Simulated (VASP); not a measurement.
# Ba2Tl5V3O12 (P1) in VASP: further runs, part 2 of 2

VASP 6.6.1.

## 3. Single point, PBE

File INCAR:

```
SYSTEM = Ba2Tl5V3O12
PREC = Accurate
ENCUT = 600
EDIFF = 1E-6
ISMEAR = 0
SIGMA = 0.02
LREAL = .FALSE.
LASPH = .TRUE.
NELM = 120
ALGO = Normal
ISIF = 2
LWAVE = .FALSE.
LCHARG = .TRUE.
GGA = PE
LVHAR = .TRUE.
NBANDS = 115
GGA_COMPAT = .FALSE.
KPAR = 4
```

File KPOINTS:

```
Automatic mesh
0
G
  4 4 4
  0 0 0
```

File POSCAR:

```
Ba2Tl5V3O12
1.0
    6.6527176805      0.0494607010      0.0201682777
    2.8606957653      8.3646430589      0.0038387833
    2.6827912850      2.4693631733      9.1956870592
Ba V Tl O
2 3 5 12
Direct
    0.8041898841      0.0466455813      0.0226405653
    0.2120533685      0.9515720689      0.3401192542
    0.7454034471      0.7079546142      0.3358236790
    0.2596280300      0.2659868424      0.0322504454
    0.0407414294      0.0769519477      0.6610616157
    0.2563637074      0.3984725402      0.3500304508
    0.5896622194      0.3486650541      0.6055267538
    0.5732704775      0.8806941712      0.6684228490
    0.7455165249      0.4966379833      0.1164757662
    0.1189078153      0.6420598635      0.7430290379
    0.2843296936      0.0971719578      0.5417489592
    0.8534970323      0.4957516242      0.3438563694
    0.4025516026      0.2044829460      0.1728221753
    0.8841422001      0.0537740146      0.5596720751
    0.1401730808      0.4795545634      0.9889887637
    0.5462677381      0.7363056278      0.4871180086
    0.9059389732      0.2427861075      0.7326243234
    0.6154340370      0.8005835043      0.1885674460
    0.0553797798      0.1645128403      0.1016441550
    0.0820885322      0.9040364968      0.8070838597
    0.4417745134      0.2012315931      0.8918691378
    0.9426859140      0.8041680570      0.3086243096
```

Potentials or basis: VASP PAW PBE potentials, release 64 (Ba_sv, V_sv, Tl_d, O).

On the command line:

```bash
> cat potpaw_PBE.64/Ba_sv/POTCAR potpaw_PBE.64/V_sv/POTCAR potpaw_PBE.64/Tl_d/POTCAR potpaw_PBE.64/O/POTCAR > POTCAR
> mpirun -np 4 vasp_std > vasp.out
```

OUTCAR:

```text
SYSTEM = Ba2Tl5V3O12
   PREC = Accurate
   ENCUT = 600
   EDIFF = 1E-6
   ISMEAR = 0
   LREAL = .FALSE.
   LASPH = .TRUE.
   NELM = 120
   ISIF = 2
   GGA = PE

 ion  position               nearest neighbor table
   1  0.804  0.047  0.023-  19 2.62  18 2.71  20 2.75  21 2.78  13 2.83  17 2.86  22 3.11   5 3.45
                             4 3.49   3 3.58   9 4.24   2 4.41   2 4.44
   2  0.212  0.952  0.340-  22 2.67  19 2.72  14 2.77  13 2.77  16 2.81  18 2.82  11 2.91   4 3.41
                             5 3.47   3 3.49  10 4.05   6 4.09   8 4.32   1 4.41   1 4.44
   3  0.745  0.708  0.336-  22 1.71  16 1.73  18 1.73  12 1.76   9 3.29   2 3.49   1 3.58
   4  0.260  0.266  0.032-  21 1.69  19 1.74  13 1.74  15 1.75   9 3.39   2 3.41   1 3.49
   5  0.041  0.077  0.661-  17 1.71  14 1.73  20 1.73  11 1.75   7 3.22   8 3.40   1 3.45   2 3.47

   6  0.256  0.398  0.350-  12 2.54  13 2.62  11 2.70   9 3.62   7 3.64   2 4.09
   7  0.590  0.349  0.606-  17 2.51  21 2.76  14 2.78  12 2.88   5 3.22  10 3.60   6 3.64   8 4.01

   8  0.573  0.881  0.668-  11 2.50  16 2.59  14 2.75   5 3.40  10 3.68   7 4.01  10 4.01   2 4.32

   9  0.746  0.497  0.116-  12 2.54  15 2.56  18 2.80  19 3.00   3 3.29   4 3.39   6 3.62  10 3.93
                             1 4.24
  10  0.119  0.642  0.743-  15 2.41  20 2.51   7 3.60   8 3.68   9 3.93   8 4.01   2 4.05
  11  0.284  0.097  0.542-   5 1.75   8 2.50   6 2.70   2 2.91
  12  0.853  0.496  0.344-   3 1.76   9 2.54   6 2.54   7 2.88
  13  0.403  0.204  0.173-   4 1.74   6 2.62   2 2.77   1 2.83
  14  0.884  0.054  0.560-   5 1.73   8 2.75   2 2.77   7 2.78
  15  0.140  0.480  0.989-   4 1.75  10 2.41   9 2.56
  16  0.546  0.736  0.487-   3 1.73   8 2.59   2 2.81
  17  0.906  0.243  0.733-   5 1.71   7 2.51   1 2.86
  18  0.615  0.801  0.189-   3 1.73   1 2.71   9 2.80   2 2.82
  19  0.055  0.165  0.102-   4 1.74   1 2.62   2 2.72   9 3.00
  20  0.082  0.904  0.807-   5 1.73  10 2.51   1 2.75
  21  0.442  0.201  0.892-   4 1.69   7 2.76   1 2.78
  22  0.943  0.804  0.309-   3 1.71   2 2.67   1 3.11

  LATTYP: Found a triclinic cell.
 ALAT       =    12.7005021087
 B/A-ratio  =     1.4776575545
 C/A-ratio  =     1.6991447566
 COS(alpha) =     0.0023027635
 COS(beta)  =     0.4815001111
 COS(gamma) =     0.8719248708

  Lattice vectors:

 A1 = (   9.5134134458,   8.4141037599,   0.0240070610)
 A2 = (  12.1962047308,  10.8834669332,   9.2196941202)
 A3 = (  10.8005485563,   3.5248381143, -18.3471987797)

Analysis of symmetry for initial positions (statically):
=====================================================================
 Subroutine PRICEL returns:
 Original cell was already a primitive cell.

 Routine SETGRP: Setting up the symmetry group for a
 triclinic supercell.

 Subroutine GETGRP returns: Found  1 space group operations
 (whereof  1 operations were pure point group operations)
 out of a pool of  2 trial point group operations.

The static configuration has the point symmetry C_1 .

Analysis of symmetry for dynamics (positions and initial velocities):
=====================================================================
 Subroutine PRICEL returns:
 Original cell was already a primitive cell.

 Routine SETGRP: Setting up the symmetry group for a
 triclinic supercell.

 Subroutine GETGRP returns: Found  1 space group operations
 (whereof  1 operations were pure point group operations)
 out of a pool of  2 trial point group operations.

The dynamic configuration has the point symmetry C_1 .

 Subroutine INISYM returns: Found  1 space group operations
[... 120 lines left out ...]
   number of dos      NEDOS =    301   number of ions     NIONS =     22
   total plane-waves  NPLWV = 311040
   dimension x,y,z NGX =    54 NGY =   72 NGZ =   80
   dimension x,y,z NGXF=   108 NGYF=  144 NGZF=  160
   ions per type =               2   3   5  12
   NGX,Y,Z   is equivalent  to a cutoff of  13.49, 13.54, 13.44 a.u.
   NGXF,Y,Z  is equivalent  to a cutoff of  26.99, 27.08, 26.89 a.u.
 SYSTEM =  Ba2Tl5V3O12
   PREC   = accura    normal or accurate (medium, high low for compatibility)
   ISTART =      0    job   : 0-new  1-cont  2-samecut
   ICHARG =      2    charge: 1-file 2-atom 10-const
   ISPIN  =      1    spin polarized calculation?
   LNONCOLLINEAR =      F non collinear calculations
   LSORBIT =      F    spin-orbit coupling
   LASPH  =      T    aspherical Exc in radial PAW
   ENCUT  =  600.0 eV  44.10 Ry    6.64 a.u.  13.29 17.66 19.76*2*pi/ulx,y,z
   NELM   =    120;   NELMIN=  2; NELMDL= -5     # of ELM steps
   EDIFF  = 0.1E-05   stopping-criterion for ELM
   LREAL  =      F    real-space projection
   EDIFFG = 0.1E-04   stopping-criterion for IOM
   NSW    =      0    number of steps for IOM
   IBRION =     -1    ionic relax: 0-MD 1-quasi-New 2-CG
   NFREE  =      0    steps in history (QN), initial steepest desc. (CG)
   ISIF   =      2    stress and relaxation
   ISYM   =      2    0-nonsym 1-usesym 2-fastsym
   POTIM  = 0.5000    time-step for ionic-motion
   TEBEG  =    0.0;   TEEND  =   0.0 temperature during run
   PSTRESS=    0.0 pullay stress
   NELECT =     196.0000    total number of electrons
   NUPDOWN=      -1.0000    fix difference up-down
   EMIN   =  10.00;   EMAX   =-10.00  energy-range for DOS
   EFERMI =   0.00;   METHOD = LEGACY
   ISMEAR =     0;   SIGMA  =   0.02  broadening in eV -4-tet -1-fermi 0-gaus
   EFERMI_NEDOS =   21; number of points for ismear=-14 and -15
   IALGO  =     38    algorithm
   IMIX   =      4    mixing-type and parameters
     AMIX     =   0.40;   BMIX     =  1.00
     AMIX_MAG =   1.60;   BMIX_MAG =  1.00
  volume/ion in A,a.u.               =      23.18       156.45
  Fermi-wavevector in a.u.,A,eV,Ry     =   1.190212  2.249174 19.274069  1.416604
  Thomas-Fermi vector in A             =   2.326302
   LORBIT       =      0    0 simple, 1 ext, 2 COOP (PROOUT), +10 PAW based schemes
   GGA     = PE    functional components
   LHFCALC =     F    Hartree Fock is set to
   AEXX    =    0.0000 exact exchange contribution
   IVDW    =     0    specifies the selected vdW correction
   LEPSILON=     F    determine dielectric tensor
   LRPA    =     F    only Hartree local field effects (RPA)
 non-spin polarized calculation
 Gauss-broadening in eV      SIGMA  =   0.02
  energy-cutoff  :      600.00
  volume of cell :      510.04
 maximum number of plane-waves:     17059
 NGX is ok and might be reduce to    54

 number of electron     195.9999993 magnetization

 Free energy of the ion-electron system (eV)
  ---------------------------------------------------
  ext. energy  EPLUGINS =         0.00000000
  ---------------------------------------------------
  free energy    TOTEN  =      -146.57803440 eV

  energy without entropy =     -146.57803440  energy(sigma->0) =     -146.57803440

 E-fermi :   0.9063     XC(G=0):  -8.2190

 val. band max:        0.6470518216   @ k =   0.0000   0.0000   0.0000
 cond. band min:       3.5212046695   @ k =  -0.2500   0.0000   0.2500
 fundamental gap:      2.8741528479
 Fermi energy:         0.9063113297

 k-point     1 :       0.0000    0.0000    0.0000
  band No.  band energies     occupation
      1     -62.9719      2.00000
      2     -62.9705      2.00000
      3     -62.9539      2.00000
      4     -36.9701      2.00000
      5     -36.9512      2.00000
      6     -36.9482      2.00000
[... 2701 lines left out ...]
    109       5.0330      0.00000
    110       5.2017      0.00000

 [... further k-points ...]

 [bands above 110 left out]

------------------------ aborting loop because EDIFF is reached ----------------------------------------

  FORCE on cell =-STRESS in cart. coord.  units (eV):
  Direction    XX          YY          ZZ          XY          YZ          ZX
  --------------------------------------------------------------------------------------
  -------------------------------------------------------------------------------------
  Total        1.4674697      1.2140797      1.4207135     -0.0189497      0.0134001     -0.0399474
  in kB        4.6096919      3.8137302      4.4628190     -0.0595258      0.0420930     -0.1254848
  external PRESSURE =       4.2954137 kB  Pullay stress =       0.0000000 kB

 VOLUME and BASIS-vectors are now :
 -----------------------------------------------------------------------------
  energy-cutoff  :      600.00
  volume of cell :      510.04
      direct lattice vectors                 reciprocal lattice vectors
     6.652717681  0.049460701  0.020168278     0.150789205 -0.051555853 -0.030147376
     2.860695765  8.364643059  0.003838783    -0.000794093  0.119837068 -0.031948766
     2.682791285  2.469363173  9.195687059    -0.000330384  0.000063047  0.108826090

 POSITION                                       TOTAL-FORCE (eV/Angst)
 -----------------------------------------------------------------------------------
      5.54423      0.48586      0.22459         0.010779     -0.016639      0.012977
      5.04536      8.80993      3.13556        -0.000951     -0.025125      0.038557
      7.88515      6.78793      3.10588         0.010117     -0.038851      0.014736
      2.57466      2.31736      0.30282        -0.047085      0.052969      0.028165
      2.26467      2.27809      6.08003         0.029474     -0.014327     -0.019270
      3.78448      4.21011      3.22547         0.007123      0.003454     -0.000683
[... 14 lines left out ...]
      5.90736      3.90743      8.21103         0.028994     -0.079954     -0.170371
      9.39988      7.53531      2.86011         0.077574      0.024762     -0.017805
 -----------------------------------------------------------------------------------
    total drift:                               -0.001148      0.001006     -0.000025

  FREE ENERGIE OF THE ION-ELECTRON SYSTEM (eV)
  ---------------------------------------------------
  free  energy   TOTEN  =      -146.5780343963 eV

  energy  without entropy=     -146.5780343963  energy(sigma->0) =     -146.57803440
```

Wall time 20 min (4 MPI ranks of Intel Xeon 6975P-C (Granite Rapids), shared host); peak memory 2.1 GiB.

What came out:

```
Free energy            : -146.5780 eV
Pressure               : 0.4 GPa
Largest force          : 0.190 eV/Å
Band gap on the k mesh : 2.87 eV (least direct gap 3.01 eV)
```

Forces in eV/Å, atoms in the order of the input:
```
Ba   0.011 -0.017  0.013
Ba  -0.001 -0.025  0.039
V    0.010 -0.039  0.015
V   -0.047  0.053  0.028
V    0.029 -0.014 -0.019
Tl   0.007  0.003 -0.001
Tl  -0.008  0.004 -0.005
Tl   0.003 -0.003 -0.001
Tl  -0.007  0.003  0.001
Tl  -0.001 -0.004 -0.004
O    0.111  0.012 -0.059
O    0.011 -0.131  0.010
O    0.097  0.051  0.088
O   -0.143 -0.009 -0.031
O   -0.018  0.119 -0.029
O   -0.031  0.025  0.146
O   -0.014  0.166  0.028
O   -0.093 -0.040 -0.102
O   -0.055  0.026  0.006
O    0.032 -0.126  0.067
O    0.029 -0.080 -0.170
O    0.078  0.025 -0.018
```

Levels at points of the mesh, in eV from the valence-band top:
| k point | band 96 | band 97 | band 98 | band 99 | band 100 | band 101 |
| --- | --- | --- | --- | --- | --- | --- |
| (0.00, 0.00, 0.00) | -0.59 | -0.34 | 0.00 | 3.12 | 3.40 | 3.44 |
| (0.50, 0.00, 0.00) | -0.49 | -0.36 | -0.22 | 2.93 | 3.35 | 3.48 |
| (0.00, 0.50, 0.00) | -0.59 | -0.31 | -0.02 | 2.99 | 3.33 | 3.44 |
| (0.50, 0.50, 0.00) | -0.42 | -0.41 | -0.15 | 2.89 | 3.25 | 3.33 |
| (0.00, 0.00, 0.50) | -0.42 | -0.40 | -0.17 | 3.11 | 3.34 | 3.45 |
| (0.50, 0.00, 0.50) | -0.48 | -0.40 | -0.19 | 2.98 | 3.36 | 3.45 |
| (0.00, 0.50, 0.50) | -0.55 | -0.33 | -0.14 | 2.93 | 3.40 | 3.43 |
| (0.50, 0.50, 0.50) | -0.48 | -0.43 | -0.09 | 3.21 | 3.27 | 3.33 |

Caveat: spin-orbit coupling is left out, which moves the levels of the heavy elements.

## 4. Single point, PBE

File INCAR:

```
PREC = Accurate
ENCUT = 600
EDIFF = 1E-6
ISMEAR = 0
SIGMA = 0.1
LREAL = F
LASPH = T
NELM = 120
ALGO = Normal
ISIF = 2
LWAVE = F
LCHARG = T
GGA = PE
LELF = T
LVHAR = T
NBANDS = 115
GGA_COMPAT = F
```

File KPOINTS:

```
Automatic mesh
0
Gamma
  2 2 2
```

POSCAR is that of step 3.

Potentials or basis: VASP PAW PBE potentials, release 64 (Ba_sv, V_sv, Tl_d, O).

On the command line:

```bash
> cat potpaw_PBE.64/Ba_sv/POTCAR potpaw_PBE.64/V_sv/POTCAR potpaw_PBE.64/Tl_d/POTCAR potpaw_PBE.64/O/POTCAR > POTCAR
> mpirun -np 1 vasp_std > vasp.out
```

OUTCAR:

```text
PREC = Accurate
   ENCUT = 600
   EDIFF = 1E-6
   ISMEAR = 0
   LREAL = F
   LASPH = T
   NELM = 120
   ISIF = 2
   GGA = PE

 ion  position               nearest neighbor table
   1  0.804  0.047  0.023-  19 2.62  18 2.71  20 2.75  21 2.78  13 2.83  17 2.86  22 3.11   5 3.45
                             4 3.49   3 3.58   9 4.24   2 4.41   2 4.44
   2  0.212  0.952  0.340-  22 2.67  19 2.72  14 2.77  13 2.77  16 2.81  18 2.82  11 2.91   4 3.41
                             5 3.47   3 3.49  10 4.05   6 4.09   8 4.32   1 4.41   1 4.44
   3  0.745  0.708  0.336-  22 1.71  16 1.73  18 1.73  12 1.76   9 3.29   2 3.49   1 3.58
   4  0.260  0.266  0.032-  21 1.69  19 1.74  13 1.74  15 1.75   9 3.39   2 3.41   1 3.49
   5  0.041  0.077  0.661-  17 1.71  14 1.73  20 1.73  11 1.75   7 3.22   8 3.40   1 3.45   2 3.47
[... 1154 lines left out ...]
  external PRESSURE =       4.2698018 kB  Pullay stress =       0.0000000 kB

 VOLUME and BASIS-vectors are now :
 -----------------------------------------------------------------------------
  energy-cutoff  :      600.00
  volume of cell :      510.04
      direct lattice vectors                 reciprocal lattice vectors
     6.652717681  0.049460701  0.020168278     0.150789205 -0.051555853 -0.030147376
     2.860695765  8.364643059  0.003838783    -0.000794093  0.119837068 -0.031948766
     2.682791285  2.469363173  9.195687059    -0.000330384  0.000063047  0.108826090

 POSITION                                       TOTAL-FORCE (eV/Angst)
 -----------------------------------------------------------------------------------
      5.54423      0.48586      0.22459         0.011026     -0.016683      0.012530
      5.04536      8.80993      3.13556        -0.001681     -0.024614      0.038065
      7.88515      6.78793      3.10588         0.011037     -0.034438      0.012224
      2.57466      2.31736      0.30282        -0.043643      0.050361      0.028581
      2.26467      2.27809      6.08003         0.031119     -0.015616     -0.007542
      3.78448      4.21011      3.22547         0.005262      0.004996     -0.000224
[... 14 lines left out ...]
      5.90736      3.90743      8.21103         0.028599     -0.079566     -0.170159
      9.39988      7.53531      2.86011         0.076767      0.023858     -0.017981
 -----------------------------------------------------------------------------------
    total drift:                               -0.001017      0.001030     -0.000409

  FREE ENERGIE OF THE ION-ELECTRON SYSTEM (eV)
  ---------------------------------------------------
  free  energy   TOTEN  =      -146.5825153272 eV

  energy  without entropy=     -146.5825153272  energy(sigma->0) =     -146.58251533
```

stdout:

```text
POSCAR found type information on POSCAR BaV TlO
 POSCAR found :  4 types and      22 ions
 scaLAPACK will be used
 -----------------------------------------------------------------------------
|                                                                             |
|                                                                             |
|     You have a (more or less) 'large supercell' and for larger cells it     |
|     might be more efficient to use real-space projection operators.         |
|     Therefore, try LREAL= Auto in the INCAR file.                           |
|     Mind: For very accurate calculation, you might also keep the            |
|     reciprocal projection scheme (i.e. LREAL=.FALSE.).                      |
|                                                                             |
 -----------------------------------------------------------------------------

 LDA part: xc-table for (Slater+PW92), standard interpolation
 POSCAR, INCAR and KPOINTS ok, starting setup
 FFT: planning ... GRIDC
 FFT: planning ... GRID_SOFT
 FFT: planning ... GRID
 WAVECAR not read
 entering main loop
```

Run time: 27 min. Hardware: 1 thread of Oxide Virtual Turin-like, shared host; peak memory 0.9 GiB.

Results:

```yaml
Free_energy: -146.5825 eV
Pressure: 0.4 GPa
Largest_force: 0.190 eV/Å
Band_gap_on_the_k_mesh: 2.89 eV (least direct gap 3.01 eV)
```

Forces in eV/Å, atoms in the order of the input:
```
Ba   0.011 -0.017  0.013
Ba  -0.002 -0.025  0.038
V    0.011 -0.034  0.012
V   -0.044  0.050  0.029
V    0.031 -0.016 -0.008
Tl   0.005  0.005  0.000
Tl  -0.009  0.003 -0.009
Tl   0.004  0.000  0.000
Tl  -0.009  0.003  0.007
Tl  -0.001 -0.002 -0.005
O    0.110  0.007 -0.064
O    0.017 -0.137  0.007
O    0.095  0.050  0.087
O   -0.141 -0.010 -0.037
O   -0.020  0.122 -0.029
O   -0.031  0.025  0.147
O   -0.016  0.167  0.028
O   -0.093 -0.038 -0.101
O   -0.055  0.026  0.006
O    0.031 -0.124  0.067
O    0.029 -0.080 -0.170
O    0.077  0.024 -0.018
```

Caveat: the k points lie up to 0.51 Å⁻¹ apart; spin-orbit coupling is left out, which moves the levels of the heavy elements.

## 5. Summary

```tsv
cell	k mesh	smearing	gap on the mesh (eV)	pressure (GPa)	largest force (eV/Å)
a = 6.661, b = 8.832, c = 9.869 Å, angles 71.2, 74.0, 70.6°, 22 atoms, atomic positions A	2 × 2 × 2	gaussian 0.1 eV	2.89	0.5	0.19
a = 6.653, b = 8.840, c = 9.892 Å, angles 71.1, 74.0, 70.7°, 22 atoms, atomic positions B	4 × 4 × 4	gaussian 0.02 eV	2.87	0.4	0.19
a = 6.653, b = 8.840, c = 9.892 Å, angles 71.1, 74.0, 70.7°, 22 atoms, atomic positions B	2 × 2 × 2	gaussian 0.1 eV	2.89	0.4	0.19
```

Alike in all rows: task single point; level PBE; potentials or basis VASP PAW PBE potentials, release 64 (Ba_sv, V_sv, Tl_d, O); no spin polarisation; cutoff (eV) 600.

Caveats: some runs use coarse meshes; spin-orbit coupling is left out, which moves the levels of the heavy elements.

Total energies depend on the potentials used, so only differences within one code and one set of settings carry meaning.
